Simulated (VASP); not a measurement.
# TaN (P6/mmm) in VASP: notebook, part 2 of 3

VASP 6.6.1. Earlier steps stand in the parts before.

### 3 Single point, PBEsol+D3(BJ)

This run uses another cell than the first one, of 10.98 Å³/atom.

INCAR

```
SYSTEM = TaN
ALGO = Normal
EDIFF = 1E-6
ENCUT = 600
GGA = PS
GGA_COMPAT = .False.
ISIF = 2
ISMEAR = 1
IVDW = 12
LASPH = .True.
LCHARG = .False.
LREAL = .False.
LWAVE = .False.
NBANDS = 33
NELM = 120
PREC = Accurate
SIGMA = 0.15
```

KPOINTS

```
k-points
0
Gamma
  5 5 7
  0 0 0
```

POSCAR

```
TaN
1.0
    5.1381734974      0.0000000000      0.0000000000
   -2.5690867487      4.4497887778      0.0000000000
    0.0000000000      0.0000000000      2.8806967454
Ta N
3 3
Direct
    0.0000000000      0.0000000000      0.0000000000
    0.3333333333      0.6666666667      0.5000000000
    0.6666666667      0.3333333333      0.5000000000
    0.5000000000      0.0000000000      0.0000000000
    0.5000000000      0.5000000000      0.0000000000
    0.0000000000      0.5000000000      0.0000000000
```

Potentials or basis: VASP PAW PBE potentials, release 64 (Ta_pv, N).

The run is started by

```console
$ cat potpaw_PBE.64/Ta_pv/POTCAR potpaw_PBE.64/N/POTCAR > POTCAR
$ mpirun -np 1 vasp_std > vasp.out
```

OUTCAR:

```text
SYSTEM = TaN
   EDIFF = 1E-6
   ENCUT = 600
   GGA = PS
   ISIF = 2
   ISMEAR = 1
   IVDW = 12
   LASPH = .True.
   LREAL = .False.
   NELM = 120
   PREC = Accurate
 IVDW          = 12

 ion  position               nearest neighbor table
   1  0.000  0.000  0.000-   5 2.57   6 2.57   6 2.57   5 2.57   4 2.57   4 2.57   3 3.30   3 3.30
                             2 3.30   2 3.30   2 3.30   3 3.30   2 3.30   3 3.30   2 3.30   3 3.30
   2  0.333  0.667  0.500-   4 2.07   4 2.07   6 2.07   6 2.07   5 2.07   5 2.07   3 2.97   3 2.97
                             3 2.97   1 3.30   1 3.30   1 3.30   1 3.30   1 3.30   1 3.30
   3  0.667  0.333  0.500-   4 2.07   4 2.07   6 2.07   6 2.07   5 2.07   5 2.07   2 2.97   2 2.97
                             2 2.97   1 3.30   1 3.30   1 3.30   1 3.30   1 3.30   1 3.30
   4  0.500  0.000  0.000-   2 2.07   3 2.07   2 2.07   3 2.07   1 2.57   1 2.57
   5  0.500  0.500  0.000-   2 2.07   3 2.07   2 2.07   3 2.07   1 2.57   1 2.57
   6  0.000  0.500  0.000-   2 2.07   3 2.07   2 2.07   3 2.07   1 2.57   1 2.57

  LATTYP: Found a hexagonal cell.
 ALAT       =     5.1381734974
 C/A-ratio  =     0.5606460636

  Lattice vectors:

 A1 = (   5.1381734974,   0.0000000000,   0.0000000000)
 A2 = (  -2.5690867487,   4.4497887778,   0.0000000000)
 A3 = (   0.0000000000,   0.0000000000,   2.8806967454)

Analysis of symmetry for initial positions (statically):
=====================================================================
 Subroutine PRICEL returns:
 Original cell was already a primitive cell.

 Routine SETGRP: Setting up the symmetry group for a
 hexagonal supercell.

 Subroutine GETGRP returns: Found 24 space group operations
 (whereof 24 operations were pure point group operations)
 out of a pool of 24 trial point group operations.

The static configuration has the point symmetry D_6h.

Analysis of symmetry for dynamics (positions and initial velocities):
=====================================================================
 Subroutine PRICEL returns:
 Original cell was already a primitive cell.

 Routine SETGRP: Setting up the symmetry group for a
 hexagonal supercell.

 Subroutine GETGRP returns: Found 24 space group operations
 (whereof 24 operations were pure point group operations)
 out of a pool of 24 trial point group operations.

The dynamic configuration has the point symmetry D_6h.

 Subroutine INISYM returns: Found 24 space group operations
 (whereof 24 operations are pure point group operations),
 and found     1 'primitive' translations

----------------------------------------------------------------------------------------

                                     Primitive cell

  volume of cell :      65.8636

  direct lattice vectors                    reciprocal lattice vectors
     5.138173497  0.000000000  0.000000000     0.194621688  0.112364884  0.000000000
    -2.569086749  4.449788778  0.000000000     0.000000000  0.224729768  0.000000000
     0.000000000  0.000000000  2.880696745     0.000000000  0.000000000  0.347138241

  length of vectors
     5.138173497  5.138173497  2.880696745     0.224729768  0.224729768  0.347138241

  position of ions in fractional coordinates (direct lattice)
     0.000000000  0.000000000  0.000000000
     0.333333333  0.666666667  0.500000000
     0.666666667  0.333333333  0.500000000
     0.500000000  0.000000000  0.000000000
[... 42 lines left out ...]
  0.400000  0.000000  0.000000      6.000000
  0.200000  0.200000  0.000000      6.000000
  0.400000  0.200000  0.000000      6.000000
  0.000000  0.000000  0.142857      2.000000
[... 12 lines left out ...]
  0.200000  0.200000  0.428571     12.000000
  0.400000  0.200000  0.428571     12.000000
   k-points           NKPTS =     20   k-points in BZ     NKDIM =     20   number of bands    NBANDS=     33
   number of dos      NEDOS =    301   number of ions     NIONS =      6
   total plane-waves  NPLWV =  42336
   dimension x,y,z NGX =    42 NGY =   42 NGZ =   24
   dimension x,y,z NGXF=    84 NGYF=   84 NGZF=   48
   ions per type =               3   3
   NGX,Y,Z   is equivalent  to a cutoff of  13.59, 13.59, 13.85 a.u.
   NGXF,Y,Z  is equivalent  to a cutoff of  27.18, 27.18, 27.70 a.u.
 SYSTEM =  TaN
   PREC   = accura    normal or accurate (medium, high low for compatibility)
   ISTART =      0    job   : 0-new  1-cont  2-samecut
   ICHARG =      2    charge: 1-file 2-atom 10-const
   ISPIN  =      1    spin polarized calculation?
   LNONCOLLINEAR =      F non collinear calculations
   LSORBIT =      F    spin-orbit coupling
   LASPH  =      T    aspherical Exc in radial PAW
   ENCUT  =  600.0 eV  44.10 Ry    6.64 a.u.  10.26 10.26  5.75*2*pi/ulx,y,z
   NELM   =    120;   NELMIN=  2; NELMDL= -5     # of ELM steps
   EDIFF  = 0.1E-05   stopping-criterion for ELM
   LREAL  =      F    real-space projection
   EDIFFG = 0.1E-04   stopping-criterion for IOM
   NSW    =      0    number of steps for IOM
   IBRION =     -1    ionic relax: 0-MD 1-quasi-New 2-CG
   NFREE  =      0    steps in history (QN), initial steepest desc. (CG)
   ISIF   =      2    stress and relaxation
   ISYM   =      2    0-nonsym 1-usesym 2-fastsym
   POTIM  = 0.5000    time-step for ionic-motion
   TEBEG  =    0.0;   TEEND  =   0.0 temperature during run
   PSTRESS=    0.0 pullay stress
   NELECT =      48.0000    total number of electrons
   NUPDOWN=      -1.0000    fix difference up-down
   EMIN   =  10.00;   EMAX   =-10.00  energy-range for DOS
   EFERMI =   0.00;   METHOD = LEGACY
   ISMEAR =     1;   SIGMA  =   0.15  broadening in eV -4-tet -1-fermi 0-gaus
   EFERMI_NEDOS =   21; number of points for ismear=-14 and -15
   IALGO  =     38    algorithm
   IMIX   =      4    mixing-type and parameters
     AMIX     =   0.40;   BMIX     =  1.00
     AMIX_MAG =   1.60;   BMIX_MAG =  1.00
  volume/ion in A,a.u.               =      10.98        74.08
  Fermi-wavevector in a.u.,A,eV,Ry     =   1.473239  2.784019 29.530554  2.170435
  Thomas-Fermi vector in A             =   2.588157
   LORBIT       =      0    0 simple, 1 ext, 2 COOP (PROOUT), +10 PAW based schemes
   GGA     = PS    functional components
   LHFCALC =     F    Hartree Fock is set to
   AEXX    =    0.0000 exact exchange contribution
   IVDW    =    12    specifies the selected vdW correction
   LEPSILON=     F    determine dielectric tensor
   LRPA    =     F    only Hartree local field effects (RPA)
 non-spin polarized calculation
 Methfessel and Paxton  Order N= 1 SIGMA  =   0.15
  energy-cutoff  :      600.00
  volume of cell :       65.86
 maximum number of plane-waves:      2225
 NGX is ok and might be reduce to    42

 number of electron      48.0000002 magnetization

 Free energy of the ion-electron system (eV)
  ---------------------------------------------------
  ext. energy  EPLUGINS =         0.00000000
  ---------------------------------------------------
  free energy    TOTEN  =       -68.63999066 eV

  energy without entropy =      -68.63736144  energy(sigma->0) =      -68.63911425

 E-fermi :   8.6097     XC(G=0): -13.3549

 val. band max:        8.4088739620   @ k =   0.0000   0.0000   0.2857
 cond. band min:       8.6463927407   @ k =   0.2000   0.0000   0.2857
 fundamental gap:      0.2375187787
 Fermi energy:         8.6096854616

 k-point     1 :       0.0000    0.0000    0.0000
  band No.  band energies     occupation
      1     -27.7730      2.00000
      2     -27.7730      2.00000
      3     -27.3397      2.00000
      4     -27.3397      2.00000
      5     -27.1014      2.00000
      6     -26.9717      2.00000
[... 709 lines left out ...]
     32      12.5914      0.00000
     33      14.4416      0.00000

------------------------ aborting loop because EDIFF is reached ----------------------------------------

 Edisp (eV)   -2.70454

 E8    (eV) :    -1.8779

  FORCE on cell =-STRESS in cart. coord.  units (eV):
  Direction    XX          YY          ZZ          XY          YZ          ZX
  --------------------------------------------------------------------------------------
  -------------------------------------------------------------------------------------
  Total       2.25765     2.25765     2.41334     0.00000     0.00000     0.00000
  in kB      54.91884    54.91884    58.70603     0.00000     0.00000     0.00000
  external pressure =       56.18 kB  Pullay stress =        0.00 kB

 VOLUME and BASIS-vectors are now :
 -----------------------------------------------------------------------------
  energy-cutoff  :      600.00
  volume of cell :       65.86
      direct lattice vectors                 reciprocal lattice vectors
     5.138173497  0.000000000  0.000000000     0.194621688  0.112364884  0.000000000
    -2.569086749  4.449788778  0.000000000     0.000000000  0.224729768  0.000000000
     0.000000000  0.000000000  2.880696745     0.000000000  0.000000000  0.347138241

 POSITION                                       TOTAL-FORCE (eV/Angst)
 -----------------------------------------------------------------------------------
      0.00000      0.00000      0.00000        -0.000000     -0.000000      0.000000
     -0.00000      2.96653      1.44035        -0.000000      0.000000      0.000000
      2.56909      1.48326      1.44035         0.000000      0.000000     -0.000000
      2.56909      0.00000      0.00000        -0.000000     -0.000000      0.000000
      1.28454      2.22489      0.00000        -0.000000     -0.000000      0.000000
     -1.28454      2.22489      0.00000        -0.000000     -0.000000      0.000000
 -----------------------------------------------------------------------------------
    total drift:                                0.000000      0.000000     -0.000000

  FREE ENERGIE OF THE ION-ELECTRON SYSTEM (eV)
  ---------------------------------------------------
  free  energy   TOTEN  =       -71.3445283441 eV

  energy  without entropy=      -71.3418991260  energy(sigma->0) =      -71.34365194
```

Run time: 69 s. Hardware: 1 thread of Intel Xeon 8481C, shared host; peak memory 0.22 GiB.

What came out:

```yaml
Free_energy: -71.3445 eV
Pressure: 5.6 GPa
Band_gap_on_the_k_mesh: zero (bands 24 and 25 overlap by 2.15 eV)
Dispersion_energy_per_atom: -0.451 eV
```

Stress tensor (GPa, compression positive):
```
5.49 0.00 0.00
0.00 5.49 0.00
0.00 0.00 5.87
```

Caveat: three body term missing; the cell stands under pressure; the PAW data sets were made with another functional, which shifts forces and pressure a little; spin-orbit coupling is left out, which moves the levels of the heavy elements.

(Part 2 of 3 ends here.)

The gap in the log of VASP goes by the Fermi energy; the results here count the filled bands.